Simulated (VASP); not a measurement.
# MgO (Fm-3m) in VASP: a series of runs

MgO is run at these levels: r2SCAN+rVV10; tasks: single point.

Everything below comes from runs of VASP 6.6.1. Logs are shortened: lines on timing, memory, paths and dates and some standing lists are left out, and cuts for length are marked.

**1. The cell of the first run**

Symmetry: Fm-3m, No. 225, cubic system. Conventional cell: a = 4.198 Å, b = 4.198 Å, c = 4.198 Å, α = 90.00°, β = 90.00°, γ = 90.00°. Within 2.8 Å of Mg (site symmetry m-3m) lie 6 O at 2.10 Å. O (site symmetry m-3m) has 6 Mg at 2.10 Å within 2.8 Å.

**2. Single point, r2SCAN+rVV10**

POSCAR reads:

```
MgO
1.0
    0.0000000000      2.0992477213      2.0992477213
    2.0992477213      0.0000000000      2.0992477213
    2.0992477213      2.0992477213      0.0000000000
Mg O
1 1
Direct
    0.0000000000      0.0000000000      0.0000000000
    0.5000000000      0.5000000000      0.5000000000
```

INCAR.step1 reads:

```
ALGO = Normal
EDIFF = 1E-5
ENCUT = 660
GGA = PE
GGA_COMPAT = F
ISMEAR = 0
LASPH = T
LCHARG = F
LREAL = F
LWAVE = T
NBANDS = 11
NELM = 120
PREC = Accurate
SIGMA = 0.02
```

INCAR.step2 reads:

```
ALGO = Normal
BPARAM = 11.95
CPARAM = 0.0093
EDIFF = 1E-6
ENCUT = 660
GGA_COMPAT = F
ISIF = 2
ISMEAR = 0
ISTART = 1
IVDW_NL = 2
LASPH = T
LCHARG = F
LMIXTAU = T
LREAL = F
LUSE_VDW = T
LWAVE = F
METAGGA = R2SCAN
NBANDS = 11
NELM = 120
PREC = Accurate
SIGMA = 0.02
```

KPOINTS reads:

```
k-points
0
Gamma
  10 10 10
```

Potentials or basis: VASP PAW PBE potentials, release 64 (Mg, O).

Launch:

```
cat potpaw_PBE.64/Mg/POTCAR potpaw_PBE.64/O/POTCAR > POTCAR
cp INCAR.step1 INCAR
mpirun -np 1 vasp_std > vasp.out
cp INCAR.step2 INCAR
mpirun -np 1 vasp_std > vasp.out
```

OUTCAR:

```text
BPARAM = 11.95
   EDIFF = 1E-6
   ENCUT = 660
   ISIF = 2
   ISMEAR = 0
   ISTART = 1
   IVDW_NL = 2
   LASPH = T
   LREAL = F
   METAGGA = R2SCAN
   NELM = 120
   PREC = Accurate

 ion  position               nearest neighbor table
   1  0.000  0.000  0.000-   2 2.10   2 2.10   2 2.10   2 2.10   2 2.10   2 2.10
   2  0.500  0.500  0.500-   1 2.10   1 2.10   1 2.10   1 2.10   1 2.10   1 2.10

  LATTYP: Found a face centered cubic cell.
 ALAT       =     4.1984954426

  Lattice vectors:

 A1 = (   0.0000000000,   2.0992477213,   2.0992477213)
 A2 = (   2.0992477213,   0.0000000000,   2.0992477213)
 A3 = (   2.0992477213,   2.0992477213,   0.0000000000)

Analysis of symmetry for initial positions (statically):
=====================================================================
 Subroutine PRICEL returns:
 Original cell was already a primitive cell.

 Routine SETGRP: Setting up the symmetry group for a
 face centered cubic supercell.

 Subroutine GETGRP returns: Found 48 space group operations
 (whereof 48 operations were pure point group operations)
 out of a pool of 48 trial point group operations.

The static configuration has the point symmetry O_h .

Analysis of symmetry for dynamics (positions and initial velocities):
=====================================================================
 Subroutine PRICEL returns:
 Original cell was already a primitive cell.

 Routine SETGRP: Setting up the symmetry group for a
 face centered cubic supercell.

 Subroutine GETGRP returns: Found 48 space group operations
 (whereof 48 operations were pure point group operations)
 out of a pool of 48 trial point group operations.

The dynamic configuration has the point symmetry O_h .

 Subroutine INISYM returns: Found 48 space group operations
 (whereof 48 operations are pure point group operations),
 and found     1 'primitive' translations

----------------------------------------------------------------------------------------

                                     Primitive cell

  volume of cell :      18.5021

  direct lattice vectors                    reciprocal lattice vectors
     0.000000000  2.099247721  2.099247721    -0.238180561  0.238180561  0.238180561
     2.099247721  0.000000000  2.099247721     0.238180561 -0.238180561  0.238180561
     2.099247721  2.099247721  0.000000000     0.238180561  0.238180561 -0.238180561

  length of vectors
     2.968784598  2.968784598  2.968784598     0.412540833  0.412540833  0.412540833

  position of ions in fractional coordinates (direct lattice)
     0.000000000  0.000000000  0.000000000
[... 83 lines left out ...]
   NFREE  =      0    steps in history (QN), initial steepest desc. (CG)
   ISIF   =      2    stress and relaxation
   ISYM   =      2    0-nonsym 1-usesym 2-fastsym
   POTIM  = 0.5000    time-step for ionic-motion
   TEBEG  =    0.0;   TEEND  =   0.0 temperature during run
   PSTRESS=    0.0 pullay stress
   NELECT =       8.0000    total number of electrons
   NUPDOWN=      -1.0000    fix difference up-down
   EMIN   =  10.00;   EMAX   =-10.00  energy-range for DOS
   EFERMI =   0.00;   METHOD = LEGACY
   ISMEAR =     0;   SIGMA  =   0.02  broadening in eV -4-tet -1-fermi 0-gaus
   EFERMI_NEDOS =   21; number of points for ismear=-14 and -15
   IALGO  =     38    algorithm
   IMIX   =      4    mixing-type and parameters
     AMIX     =   0.40;   BMIX     =  1.00
     AMIX_MAG =   1.60;   BMIX_MAG =  1.00
  volume/ion in A,a.u.               =       9.25        62.43
  Fermi-wavevector in a.u.,A,eV,Ry     =   1.237935  2.339358 20.850694  1.532483
  Thomas-Fermi vector in A             =   2.372481
   LORBIT       =      0    0 simple, 1 ext, 2 COOP (PROOUT), +10 PAW based schemes
   METAGGA = R2SCAN    functional components
   LHFCALC =     F    Hartree Fock is set to
   AEXX    =    0.0000 exact exchange contribution
   IVDW_NL    =     2    kernel type
   BPARAM     =11.9500
   IVDW    =     0    specifies the selected vdW correction
   LEPSILON=     F    determine dielectric tensor
   LRPA    =     F    only Hartree local field effects (RPA)
 non-spin polarized calculation
 Gauss-broadening in eV      SIGMA  =   0.02
  energy-cutoff  :      660.00
  volume of cell :       18.50
 maximum number of plane-waves:       728
 NGX is ok and might be reduce to    28

 number of electron       7.9999999 magnetization

 Free energy of the ion-electron system (eV)
  ---------------------------------------------------
  ext. energy  EPLUGINS =         0.00000000
  ---------------------------------------------------
  free energy    TOTEN  =       -15.89577844 eV

  energy without entropy =      -15.89577844  energy(sigma->0) =      -15.89577844

 E-fermi :   2.9862     XC(G=0): -11.6835

 val. band max:        2.8331585072   @ k =   0.0000   0.0000   0.0000
 cond. band min:       8.4962417749   @ k =   0.0000   0.0000   0.0000
 fundamental gap:      5.6630832677
 Fermi energy:         2.9862320249

 k-point     1 :       0.0000    0.0000    0.0000
  band No.  band energies     occupation
      1     -15.4189      2.00000
      2       2.8332      2.00000
      3       2.8332      2.00000
      4       2.8332      2.00000
      5       8.4962      0.00000
      6      19.6879      0.00000
      7      19.6879      0.00000
      8      19.6879      0.00000
      9      23.8353      0.00000
     10      25.6556      0.00000
     11      25.6556      0.00000
[... 309 lines left out ...]
 k-point    24 :       0.4000    0.3000    0.0000
  band No.  band energies     occupation
      1     -14.1886      2.00000
      2      -0.7896      2.00000
      3       1.4962      2.00000
      4       1.7134      2.00000
      5      13.4684      0.00000
      6      13.9746      0.00000
      7      17.6798      0.00000
      8      22.4023      0.00000
      9      22.6255      0.00000
     10      29.2220      0.00000
     11      31.4885      0.00000

 [... further k-points ...]
[... 5 lines left out ...]
  --------------------------------------------------------------------------------------
  -------------------------------------------------------------------------------------
  Total       -0.2015663     -0.2015663     -0.2015663      0.0000000      0.0000000     -0.0000000
  in kB      -17.4545016    -17.4545016    -17.4545016      0.0000000      0.0000000     -0.0000000
  external PRESSURE =     -17.4545016 kB  Pullay stress =       0.0000000 kB

 VOLUME and BASIS-vectors are now :
 -----------------------------------------------------------------------------
  energy-cutoff  :      660.00
  volume of cell :       18.50
      direct lattice vectors                 reciprocal lattice vectors
     0.000000000  2.099247721  2.099247721    -0.238180561  0.238180561  0.238180561
     2.099247721  0.000000000  2.099247721     0.238180561 -0.238180561  0.238180561
     2.099247721  2.099247721  0.000000000     0.238180561  0.238180561 -0.238180561

 POSITION                                       TOTAL-FORCE (eV/Angst)
 -----------------------------------------------------------------------------------
      0.00000      0.00000      0.00000        -0.000000      0.000000     -0.000000
      2.09925      2.09925      2.09925         0.000000     -0.000000      0.000000
 -----------------------------------------------------------------------------------
    total drift:                                0.000000      0.000000      0.000000

  FREE ENERGIE OF THE ION-ELECTRON SYSTEM (eV)
  ---------------------------------------------------
  free  energy   TOTEN  =       -15.8957784425 eV

  energy  without entropy=      -15.8957784425  energy(sigma->0) =      -15.89577844
```

OSZICAR.step1:

```text
N       E                     dE             d eps       ncg     rms          rms(c)
DAV:   1     0.208706603362E+02    0.20871E+02   -0.50949E+03  1122   0.780E+02
DAV:   2    -0.125901554362E+02   -0.33461E+02   -0.32744E+02  1202   0.154E+02
DAV:   3    -0.134628540695E+02   -0.87270E+00   -0.87203E+00  1252   0.218E+01
DAV:   4    -0.134652845174E+02   -0.24304E-02   -0.24304E-02  1148   0.122E+00
DAV:   5    -0.134652918657E+02   -0.73483E-05   -0.73483E-05  1196   0.668E-02    0.722E+00
DAV:   6    -0.119240140626E+02    0.15413E+01   -0.86749E+00  1079   0.163E+01    0.221E+00
DAV:   7    -0.119115341257E+02    0.12480E-01   -0.52954E-02  1136   0.213E+00    0.135E+00
DAV:   8    -0.119062641811E+02    0.52699E-02   -0.27702E-02  1082   0.190E+00    0.235E-01
DAV:   9    -0.119059036452E+02    0.36054E-03   -0.52884E-04  1172   0.162E-01    0.135E-01
DAV:  10    -0.119058763956E+02    0.27250E-04   -0.52964E-04  1139   0.172E-01    0.919E-03
DAV:  11    -0.119058770143E+02   -0.61868E-06   -0.24445E-06   634   0.144E-02
   1 F= -.11905877E+02 E0= -.11905877E+02  d E =-.338126E-33
```

It took 2.1 min on 1 thread of Intel Xeon 8481C, shared host; peak memory 0.26 GiB.

What came out:

```
Free energy            : -15.8958 eV
Pressure               : -1.7 GPa
Band gap on the k mesh : 5.66 eV
```

Levels at points of the mesh, in eV from the valence-band top:
| k point | band 1 | band 2 | band 3 | band 4 | band 5 | band 6 | band 7 | band 8 | band 9 |
| --- | --- | --- | --- | --- | --- | --- | --- | --- | --- |
| (0.00, 0.00, 0.00) | -18.25 | 0.00 | 0.00 | 0.00 | 5.66 | 16.85 | 16.85 | 16.85 | 21.00 |
| (0.50, 0.00, 0.00) | -16.98 | -4.67 | -0.69 | -0.69 | 8.82 | 13.89 | 17.49 | 17.49 | 22.49 |
| (0.50, 0.50, 0.00) | -16.72 | -4.16 | -1.39 | -1.39 | 10.00 | 11.14 | 14.36 | 20.49 | 20.49 |

Caveat: the PAW data sets were made with another functional, which shifts forces and pressure a little.

**3. Single point, r2SCAN+rVV10**

POSCAR is that of step 2.

INCAR.step1 reads:

```
SYSTEM = MgO
PREC = Accurate
ENCUT = 660
ISMEAR = 0
SIGMA = 0.02
LREAL = .FALSE.
LASPH = .TRUE.
NELM = 120
NBANDS = 11
GGA = PE
ALGO = Normal
EDIFF = 1E-5
LWAVE = .TRUE.
LCHARG = .FALSE.
GGA_COMPAT = .FALSE.
```

INCAR.step2 reads:

```
SYSTEM = MgO
PREC = Accurate
ENCUT = 660
EDIFF = 1E-6
ISMEAR = 0
SIGMA = 0.02
LREAL = .FALSE.
LASPH = .TRUE.
NELM = 120
ALGO = Normal
ISIF = 2
LWAVE = .FALSE.
LCHARG = .FALSE.
METAGGA = R2SCAN
LMIXTAU = .TRUE.
LUSE_VDW = .TRUE.
IVDW_NL = 2
BPARAM = 11.95
CPARAM = 0.0093
NBANDS = 11
ISTART = 1
GGA_COMPAT = .FALSE.
```

KPOINTS reads:

```
regular mesh
0
G
  10 10 10
  0 0 0
```

Potentials or basis: VASP PAW PBE potentials, release 64 (Mg, O).

Launch:

```
cat potpaw_PBE.64/Mg/POTCAR potpaw_PBE.64/O/POTCAR > POTCAR
cp INCAR.step1 INCAR
mpirun -np 1 vasp_std > vasp.out
cp INCAR.step2 INCAR
mpirun -np 1 vasp_std > vasp.out
```

Run time: 2.9 min. Hardware: 1 thread of Intel Xeon (Emerald Rapids), shared host; peak memory 0.26 GiB.

Results (log left out):

```yaml
Free_energy: -15.8958 eV
Pressure: -1.7 GPa
Band_gap_on_the_k_mesh: 5.66 eV
```

Levels at points of the mesh, in eV from the valence-band top:
| k point | band 1 | band 2 | band 3 | band 4 | band 5 | band 6 | band 7 | band 8 | band 9 |
| --- | --- | --- | --- | --- | --- | --- | --- | --- | --- |
| (0.00, 0.00, 0.00) | -18.25 | 0.00 | 0.00 | 0.00 | 5.66 | 16.85 | 16.85 | 16.85 | 21.00 |
| (0.50, 0.00, 0.00) | -16.98 | -4.67 | -0.69 | -0.69 | 8.82 | 13.89 | 17.49 | 17.49 | 22.49 |
| (0.50, 0.50, 0.00) | -16.72 | -4.16 | -1.39 | -1.39 | 10.00 | 11.14 | 14.36 | 20.49 | 20.49 |

Caveat: the PAW data sets were made with another functional, which shifts forces and pressure a little.
